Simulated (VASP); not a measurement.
# RaSe (P-6m2) in VASP: notebook, part 2 of 2

VASP 6.6.1. Earlier steps stand in the parts before.

## 3. Single point, PBE (39.80 Å³/atom)

This run uses another cell than the first one, of 39.80 Å³/atom.

Contents of INCAR:

```
SYSTEM = RaSe
PREC = Accurate ; ENCUT = 500
EDIFF = 1E-6 ; ISMEAR = 0
SIGMA = 0.05 ; LREAL = .FALSE.
LASPH = .TRUE. ; NELM = 120
ALGO = Normal ; ISIF = 2
LWAVE = .FALSE. ; LCHARG = .TRUE.
GGA = PE ; LELF = .TRUE.
LVHAR = .TRUE. ; NBANDS = 15
GGA_COMPAT = .FALSE.
```

Contents of KPOINTS:

```
Automatic mesh
0
G
  6 6 6
  0 0 0
```

Contents of POSCAR:

```
RaSe
1.0
    4.6528574654      0.0000000000      0.0000000000
   -2.3264287327      4.0294927652      0.0000000000
    0.0000000000      0.0000000000      4.2456969800
Ra Se
1 1
Direct
    0.0000000000      0.0000000000      0.0000000000
    0.6666666667      0.3333333333      0.5000000000
```

Potentials or basis: VASP PAW PBE potentials, release 64 (Ra_sv, Se).

Run with:

```sh
$ cat potpaw_PBE.64/Ra_sv/POTCAR potpaw_PBE.64/Se/POTCAR > POTCAR
$ mpirun -np 1 vasp_std > vasp.out
```

Wall time 51 s (1 thread of Intel Xeon 8259CL, shared host); peak memory 0.22 GiB.

Results (log left out):

- Free energy: -8.4570 eV
- Pressure: 0.1 GPa
- Band gap on the k mesh: 1.70 eV

Levels at points of the mesh, in eV from the valence-band top:
```csv
k point,band 4,band 5,band 6,band 7,band 8,band 9,band 10,band 11,band 12,band 13
"(0.00, 0.00, 0.00)",-10.57,-10.43,-0.70,-0.70,0.00,1.70,2.29,5.35,5.35,6.58
"(0.50, 0.00, 0.00)",-10.35,-9.74,-2.03,-0.60,-0.40,2.23,5.10,5.53,5.88,6.13
"(0.00, 0.00, 0.50)",-10.48,-9.46,-2.50,-0.63,-0.63,3.94,3.94,4.40,4.68,4.68
"(0.50, 0.00, 0.50)",-10.58,-10.47,-1.51,-1.13,-1.11,3.34,4.61,6.93,7.21,7.24
```

Caveat: spin-orbit coupling is left out, which moves the levels of the heavy elements.

## 4. Single point, PBE (39.09 Å³/atom)

This run uses another cell than the first one, of 39.09 Å³/atom.

Contents of INCAR:

```
SYSTEM = RaSe
  ALGO = Normal
  EDIFF = 1E-6
  ENCUT = 500
  GGA = PE
  GGA_COMPAT = .FALSE.
  ISIF = 2
  ISMEAR = 0
  LASPH = .TRUE.
  LCHARG = .FALSE.
  LREAL = .FALSE.
  LWAVE = .FALSE.
  NBANDS = 15
  NELM = 120
  PREC = Accurate
  SIGMA = 0.05
```

Contents of KPOINTS:

```
k-points
0
G
  6 6 6
  0 0 0
```

Contents of POSCAR:

```
RaSe
1.0
    4.6250666677      0.0000000000      0.0000000000
   -2.3125333339      4.0054252284      0.0000000000
    0.0000000000      0.0000000000      4.2203380889
Ra Se
1 1
Direct
    0.0000000000      0.0000000000      0.0000000000
    0.6666666667      0.3333333333      0.5000000000
```

Potentials or basis: VASP PAW PBE potentials, release 64 (Ra_sv, Se).

Run with:

```sh
$ cat potpaw_PBE.64/Ra_sv/POTCAR potpaw_PBE.64/Se/POTCAR > POTCAR
$ mpirun -np 1 vasp_std > vasp.out
```

OUTCAR:

```text
SYSTEM = RaSe
   EDIFF = 1E-6
   ENCUT = 500
   GGA = PE
   ISIF = 2
   ISMEAR = 0
   LASPH = .TRUE.
   LREAL = .FALSE.
   NELM = 120
   PREC = Accurate

 ion  position               nearest neighbor table
   1  0.000  0.000  0.000-
   2  0.667  0.333  0.500-

  LATTYP: Found a hexagonal cell.
 ALAT       =     4.6250666677
 C/A-ratio  =     0.9124923795

  Lattice vectors:

 A1 = (   4.6250666677,   0.0000000000,   0.0000000000)
 A2 = (  -2.3125333339,   4.0054252284,   0.0000000000)
[... 608 lines left out ...]
      9       5.3770      0.00000
     10       6.7126      0.00000
     11       7.9364      0.00000
     12       8.7768      0.00000
     13       9.6918      0.00000
     14      10.0953      0.00000
     15      11.3175      0.00000

 [... further k-points ...]
[... 5 lines left out ...]
  --------------------------------------------------------------------------------------
  -------------------------------------------------------------------------------------
  Total        0.3100015      0.3100015      0.3744920     -0.0000000      0.0000000      0.0000000
  in kB        6.3527323      6.3527323      7.6743093     -0.0000000      0.0000000      0.0000000
  external PRESSURE =       6.7932580 kB  Pullay stress =       0.0000000 kB

 VOLUME and BASIS-vectors are now :
 -----------------------------------------------------------------------------
  energy-cutoff  :      500.00
  volume of cell :       78.18
      direct lattice vectors                 reciprocal lattice vectors
     4.625066668  0.000000000  0.000000000     0.216213100  0.124830691  0.000000000
    -2.312533334  4.005425228  0.000000000     0.000000000  0.249661382  0.000000000
     0.000000000  0.000000000  4.220338089     0.000000000  0.000000000  0.236947841

 POSITION                                       TOTAL-FORCE (eV/Angst)
 -----------------------------------------------------------------------------------
      0.00000      0.00000      0.00000         0.000000      0.000000      0.000000
      2.31253      1.33514      2.11017        -0.000000      0.000000      0.000000
 -----------------------------------------------------------------------------------
    total drift:                               -0.000000      0.000000     -0.000000

  FREE ENERGIE OF THE ION-ELECTRON SYSTEM (eV)
  ---------------------------------------------------
  free  energy   TOTEN  =        -8.4535449523 eV

  energy  without entropy=       -8.4535449523  energy(sigma->0) =       -8.45354495
```

stdout:

```text
POSCAR found type information on POSCAR RaSe
 POSCAR found :  2 types and       2 ions
 scaLAPACK will be used
 LDA part: xc-table for (Slater+PW92), standard interpolation
 POSCAR, INCAR and KPOINTS ok, starting setup
 FFT: planning ... GRIDC
 FFT: planning ... GRID_SOFT
 FFT: planning ... GRID
 WAVECAR not read
 entering main loop
```

Run time: 45 s. Hardware: 1 thread of Intel Xeon 8259CL, shared host; peak memory 0.23 GiB.

Results:

* Free energy: -8.4535 eV
* Pressure: 0.7 GPa
* Band gap on the k mesh: 1.72 eV

Levels at points of the mesh, in eV from the valence-band top:
```csv
k point,band 6,band 7,band 8,band 9,band 10,band 11
"(0.00, 0.00, 0.00)",-0.73,-0.73,0.00,1.72,2.28,5.39
"(0.50, 0.00, 0.00)",-2.07,-0.63,-0.41,2.20,5.18,5.57
"(0.00, 0.00, 0.50)",-2.55,-0.66,-0.66,3.94,3.94,4.43
"(0.50, 0.00, 0.50)",-1.54,-1.17,-1.13,3.36,4.66,6.99
```

Caveat: spin-orbit coupling is left out, which moves the levels of the heavy elements.

## 5. Single point, PBE

This run uses another cell than the first one, of 39.96 Å³/atom.

Contents of INCAR:

```
SYSTEM = RaSe
PREC     = Accurate       ! precision mode
ENCUT    = 500            ! plane-wave cutoff, eV
EDIFF    = 1E-6           ! SCF threshold, eV
ISMEAR   = 0              ! smearing method
SIGMA    = 0.05           ! smearing width, eV
LREAL    = .FALSE.        ! projectors in reciprocal space
LASPH    = .TRUE.         ! aspherical terms in the spheres
NELM     = 120            ! most SCF steps
ALGO     = Normal         ! electronic algorithm
ISIF     = 2              ! what is computed and relaxed
LWAVE    = .FALSE.        ! write WAVECAR
LCHARG   = .TRUE.         ! write CHGCAR
GGA      = PE             ! functional
LELF     = .TRUE.         ! ELF
LVHAR    = .TRUE.       
NBANDS   = 15             ! bands
GGA_COMPAT= .FALSE.
```

Contents of KPOINTS:

```
regular mesh
0
G
  6 6 6
  0 0 0
```

Contents of POSCAR:

```
RaSe
1.0
    4.6590778705      0.0000000000      0.0000000000
   -2.3295389352      4.0348797941      0.0000000000
    0.0000000000      0.0000000000      4.2513730522
Ra Se
1 1
Direct
    0.0000000000      0.0000000000      0.0000000000
    0.6666666667      0.3333333333      0.5000000000
```

Run with:

```sh
$ cat potpaw_PBE.64/Ra_sv/POTCAR potpaw_PBE.64/Se/POTCAR > POTCAR
$ mpirun -np 1 vasp_std > vasp.out
```

Wall time 51 s (1 thread of Intel Xeon 8259CL, shared host); peak memory 0.22 GiB.

The run converged. Its results:

| Property | Result |
| --- | --- |
| Free energy | -8.4570 eV |
| Pressure | 0.0 GPa |
| Band gap on the k mesh | 1.69 eV |

Levels at points of the mesh, in eV from the valence-band top:
| k point | band 4 | band 5 | band 6 | band 7 | band 8 | band 9 | band 10 | band 11 | band 12 | band 13 |
| --- | --- | --- | --- | --- | --- | --- | --- | --- | --- | --- |
| (0.00, 0.00, 0.00) | -10.57 | -10.44 | -0.70 | -0.70 | 0.00 | 1.69 | 2.29 | 5.35 | 5.35 | 6.57 |
| (0.50, 0.00, 0.00) | -10.36 | -9.75 | -2.02 | -0.59 | -0.40 | 2.23 | 5.09 | 5.52 | 5.87 | 6.12 |
| (0.00, 0.00, 0.50) | -10.49 | -9.47 | -2.49 | -0.62 | -0.62 | 3.94 | 3.94 | 4.39 | 4.68 | 4.68 |
| (0.50, 0.00, 0.50) | -10.58 | -10.47 | -1.50 | -1.12 | -1.10 | 3.33 | 4.61 | 6.92 | 7.19 | 7.22 |

Caveat: spin-orbit coupling is left out, which moves the levels of the heavy elements.

## 6. Overview

```tsv
cell	gap on the mesh (eV)	pressure (GPa)
a = 4.585, b = 4.585, c = 4.207 Å, angles 90.0, 90.0, 120.0°, 2 atoms	1.73	1.4
a = 4.653, b = 4.653, c = 4.246 Å, angles 90.0, 90.0, 120.0°, 2 atoms	1.70	0.1
a = 4.625, b = 4.625, c = 4.220 Å, angles 90.0, 90.0, 120.0°, 2 atoms	1.72	0.7
a = 4.659, b = 4.659, c = 4.251 Å, angles 90.0, 90.0, 120.0°, 2 atoms	1.69	0.0
```

Alike in all rows: task single point; level PBE; potentials or basis VASP PAW PBE potentials, release 64 (Ra_sv, Se); no spin polarisation; k mesh 6 × 6 × 6; cutoff (eV) 500; smearing gaussian 0.05 eV.

Caveats: spin-orbit coupling is left out, which moves the levels of the heavy elements.

Total energies depend on the potentials used, so only differences within one code and one set of settings carry meaning.
